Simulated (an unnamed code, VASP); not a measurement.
**Two plane-wave programs on K3Br**

```xyz
4
Lattice="5.1479 0.0000 0.0000 0.0000 5.1479 0.0000 0.0000 0.0000 5.1479" Properties=species:S:1:pos:R:3 pbc="T T T"
K     0.0000    2.5739    2.5739
K     2.5739    0.0000    2.5739
K     2.5739    2.5739    0.0000
Br    0.0000    0.0000    0.0000
```

Alike in both runs: task single point; functional PBE; k mesh 4 × 4 × 4; occupations gaussian, width 0.1 eV; no spin polarisation.

|  | VASP | unnamed code |
| --- | --- | --- |
| version | VASP 6.6.1 | unnamed code |
| potentials or method | VASP PAW PBE potentials, release 64 (K_sv, Br) | scalar-relativistic, plane waves, PAW |
| plane-wave cutoff (eV) | 520 | 420 |
| valence electrons in the cell | 34 | 34 |

```tsv
	VASP	unnamed code	unnamed code less VASP
gap on the k mesh at the Fermi level (eV)	none	none	-
pressure (GPa)	5.6	5.6	-0.01
```

A gap of «none» marks a metal or a gap that the smearing closes.

How long it took:

- unnamed code: 3.1 s of wall time on 1 thread of an AMD EPYC 7R43 (Zen 3), started by `dft run input.yaml --threads 1 --pin off --max-ram 2560MiB --backend cpu --events-out ev --progress --plain --runs-dir out`.

Each time is that of a single run on a host shared with other jobs, which can slow it. A run may also have computed things that aren't shown. The unnamed code was a development build. These times show the scale of the cost.
